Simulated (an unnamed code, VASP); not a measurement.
# One calculation of ZnS, two programs

```
Zn S
1.0
     3.80672    0.00000    0.00000
    -1.90336    3.29672    0.00000
     0.00000    0.00000   12.49147
Zn S
4 4
Direct
  0.33292 0.66667 0.00269
  0.33374 0.66667 0.50269
  0.65799 0.33333 0.25269
  0.67534 0.33333 0.75269
  0.35304 0.66667 0.18981
  0.31363 0.66667 0.68981
  0.66667 0.33333 0.43981
  0.66667 0.33333 0.93981
```

Change from the starting cell: mode 16 (277.6 1/cm) frozen in, largest displacement +0.075 Å.

Alike in both runs: task single point; functional r2SCAN; k mesh 6 × 6 × 2; occupations gaussian, width 0.05 eV; no spin polarisation.

|  | VASP | unnamed code |
| --- | --- | --- |
| version | VASP 6.6.1 | unnamed code |
| potentials or method | VASP PAW PBE potentials, release 64 (Zn, S) | scalar-relativistic, plane waves, PAW |
| plane-wave cutoff (eV) | 520 | 500 |
| valence electrons in the cell | 72 | 72 |

|  | VASP | unnamed code | unnamed code less VASP |
| --- | --- | --- | --- |
| gap on the k mesh at the Fermi level (eV) | 2.78 | 2.77 | -0.010 |
| least direct gap on the mesh (eV) | 2.78 | 2.77 | -0.010 |
| pressure (GPa) | 0.2 | 0.2 | -0.05 |
| traceless stress, the component that is largest in VASP (GPa) | 0.21 | 0.21 | +0.006 |
| rms of the force components (eV/Å) | 0.277 | 0.275 | -0.0014 |

VASP's potentials were made for PBE, not for r2SCAN. Atom by atom the forces differ by 0.007 eV/Å (rms over components). With one functional, cell and mesh, what is left measures potentials, basis and numerics.

How long it took:

- unnamed code: 19 s of wall time on 2 threads of an Arm Neoverse V2, started by `dft run input.yaml --threads 2 --pin off --max-ram 5120MiB --backend cpu --events-out ev --progress --plain --runs-dir out`.

Each run was timed once on a shared host, so it is rough. A run may also have computed things that aren't shown. The unnamed code was a development build. These times show the scale of the cost.
